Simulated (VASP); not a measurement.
Input of a VASP 6.6.1 run:

The input INCAR:

```
ALGO = Normal ; EDIFF = 1E-6
ENCUT = 400 ; GGA = PE
GGA_COMPAT = F ; ISIF = 2
ISMEAR = 1 ; LASPH = T
LCHARG = F ; LREAL = Auto
LWAVE = F ; NBANDS = 78
NELM = 120 ; PREC = Accurate
SIGMA = 0.1
```

File KPOINTS:

```
k-points
0
Gamma
  1 1 1
```

File POSCAR:

```
Al36H
1.0
    0.0000000000      6.0583944000      6.0583944000
    6.0583944000      0.0000000000      6.0583944000
    8.0778592000      8.0778592000      0.0000000000
Al H
36 1
Direct
    0.0008451909      0.0022320270      0.0001775842
    0.0077336497      0.0025454764      0.2473719151
    0.0038186685      0.0023583806      0.4960732665
    0.0014435343      0.0024485860      0.7481107742
    0.0014172072      0.3271242955      0.0053059850
   -0.0011405662      0.3378398409      0.2489704203
   -0.0059931721      0.3351582723      0.4985204496
    0.0037816125      0.3286216394      0.7485860239
    0.0013606740      0.6683803055      0.0006382260
    0.0010393843      0.6715058036      0.2476699520
    0.0030840680      0.6733435017      0.4955554932
    0.0046119480      0.6669691230      0.7465704527
    0.3275034389      0.0019452349      0.0042797230
    0.3331124332      0.0001864355      0.2495133240
    0.3352077904     -0.0051881733      0.4995568628
    0.3272452847      0.0047720564      0.7499485755
    0.3323256736      0.3410182407      0.0018139707
    0.3298203068      0.3368403186      0.2450930935
    0.3191323265      0.3313753393      0.4903362886
    0.3237101071      0.3317868345      0.7713739923
    0.3247799450      0.6749058794      0.0000315678
    0.3357546349      0.6659710038      0.2494345284
    0.3380385734      0.6732980276      0.4964009524
    0.3367690951      0.6703348663      0.7467733530
    0.6636940804      0.0022775836      0.0033939066
    0.6707541193      0.0024636891      0.2458075773
    0.6697681320      0.0034968836      0.4960605775
    0.6689106440      0.0017658969      0.7484176624
    0.6696198253      0.3335466242     -0.0013763548
    0.6666337206      0.3352686976      0.2497124486
    0.6677139573      0.3400959667      0.4980508326
    0.6731866945      0.3333890742      0.7471966706
    0.6663232423      0.6689637109     -0.0017987439
    0.6642942394      0.6643488743      0.2525117670
    0.6659851990      0.6737181059      0.4978640876
    0.6694395796      0.6693745458      0.7478301924
    0.4083094194      0.3211399542      0.6019675980
```

Potentials or basis: VASP PAW PBE potentials, release 64 (Al, H).

Launch:

```sh
$ cat potpaw_PBE.64/Al/POTCAR potpaw_PBE.64/H/POTCAR > POTCAR
$ mpirun -np 1 vasp_gam > vasp.out
```

Problem. What does it give for the band gap on the k mesh?

Solution. Zero (an odd number of electrons rules out a gap without spin polarisation).

Problem. Predict the pressure.

Solution. 1.1 GPa.

Problem. Predict the largest force.

Solution. 0.006 eV/Å.

Forces on the atoms (eV/Å):
```
Al  -0.001  0.000  0.001
Al  -0.001  0.000  0.001
Al   0.000  0.001  0.001
Al   0.000  0.001  0.001
Al   0.001  0.000 -0.001
Al   0.001  0.001  0.000
Al  -0.001 -0.001 -0.001
Al  -0.001  0.000 -0.002
Al   0.000 -0.001  0.000
Al   0.000  0.000  0.000
Al   0.000  0.000  0.000
Al  -0.001  0.000  0.000
Al   0.000  0.000  0.000
Al   0.000  0.002 -0.002
Al   0.000  0.001 -0.002
Al   0.001 -0.001 -0.002
Al   0.002  0.000  0.001
Al   0.000 -0.001  0.000
Al  -0.003 -0.005 -0.002
Al   0.004  0.002 -0.002
Al   0.000  0.000  0.001
Al   0.000  0.000  0.001
Al  -0.001 -0.001  0.002
Al   0.000  0.000  0.001
Al   0.000  0.001  0.000
Al  -0.001  0.000  0.000
Al   0.001 -0.001  0.001
Al   0.000 -0.001  0.000
Al   0.000 -0.001  0.001
Al   0.001  0.001  0.000
Al   0.000  0.000  0.001
Al  -0.001  0.000  0.001
Al   0.000  0.000 -0.001
Al   0.000  0.000 -0.002
Al   0.000  0.000  0.000
Al   0.000  0.000  0.000
H   -0.001  0.001  0.001
```

Caveat: the k points lie up to 0.90 Å⁻¹ apart, too coarse for converged energies and pressures of a metal.

Timing: the PBE single point behind this (37 atoms in its input) took 2.7 min (wall time) on one MPI rank of Intel Xeon 8481C. The host was shared, so the time is rough.
